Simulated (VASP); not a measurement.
Crystal: Cu3O2.

```
CELL_PARAMETERS angstrom
3.63317 0.00000 0.00000
-1.81659 3.14642 0.00000
0.00000 0.00000 4.50638
ATOMIC_POSITIONS crystal
Cu 0.66667 0.33333 0.24227
Cu 0.66667 0.33333 0.75773
Cu 0.00000 0.00000 0.50000
O 0.00000 0.00000 0.00000
O 0.33333 0.66667 0.50000
```

The cell was generated, and may not be a known phase.

* Program: VASP 6.6.1
* Task: relaxation of cell and atoms
* Functional: PBE
* Potentials or basis: VASP PAW PBE potentials, release 64 (Cu, O)
* Cutoff: 600 eV
* k mesh: 6 × 6 × 4
* Occupations: gaussian, width 0.1 eV
* Spin: collinear spin
* Starting moments: [1.0, 1.0, 1.0, 0.0, 0.0] μB

At the start: pressure 10.8 GPa; volume 10.30 Å³/atom.

**Question.** Where does the relaxation end?

**Answer.** Over 18 steps the energy falls by 206.9 meV/atom and the volume is 11.20 Å³/atom (+8.7 %); space group P-6m2 (No. 187, to 0.1 Å) before and after; moment 0.60 μB per cell.

Step by step:
```csv
step,energy change (eV),largest force (eV/Å),pressure (GPa),volume (Å³)
1,0.0000,0.4633,10.76,51.51
2,-0.2770,0.2563,-4.16,56.79
3,-0.2773,0.2549,-4.80,57.08
4,-0.4625,0.5136,-3.09,56.16
5,-0.7551,1.2974,6.55,52.92
6,-0.8518,1.1481,5.17,53.50
7,-0.9734,0.7385,2.63,54.81
8,-1.0135,0.4952,1.01,55.38
9,-1.0275,0.1906,-0.61,56.02
10,-1.0276,0.2134,-0.66,55.97
11,-1.0302,0.1247,0.07,55.75
12,-1.0309,0.0462,0.64,55.57
13,-1.0325,0.0162,0.37,55.71
14,-1.0336,0.0143,0.10,55.86
15,-1.0338,0.0741,-0.52,56.14
16,-1.0340,0.0453,-0.02,56.00
17,-1.0340,0.0519,-0.10,56.03
18,-1.0345,0.0021,-0.16,56.02
```

Final structure:
```yaml
crystal:
  lattice:
    - [3.28285, 0.00000, 0.00000]
    - [-1.64143, 2.84303, 0.00000]
    - [0.00000, 0.00000, 6.00182]
  atoms:
    - { symbol: Cu, position: [0.66667, 0.33333, 0.19267] }
    - { symbol: Cu, position: [0.66667, 0.33333, 0.80733] }
    - { symbol: Cu, position: [0.00000, 0.00000, 0.50000] }
    - { symbol: O, position: [0.00000, 0.00000, 0.00000] }
    - { symbol: O, position: [0.33333, 0.66667, 0.50000] }
```

Caveat: a moment this small can come from the mesh or the smearing; a cell axis changed by over 15 % at a fixed basis, so the end point is rough.

Cost: the PBE cell relaxation behind this (5 atoms in its input) took 26 min (wall time) on one MPI rank of Intel Xeon 6975P-C (Granite Rapids). The command was `mpirun -np 1 vasp_std > vasp.out`. The host was shared with other jobs.
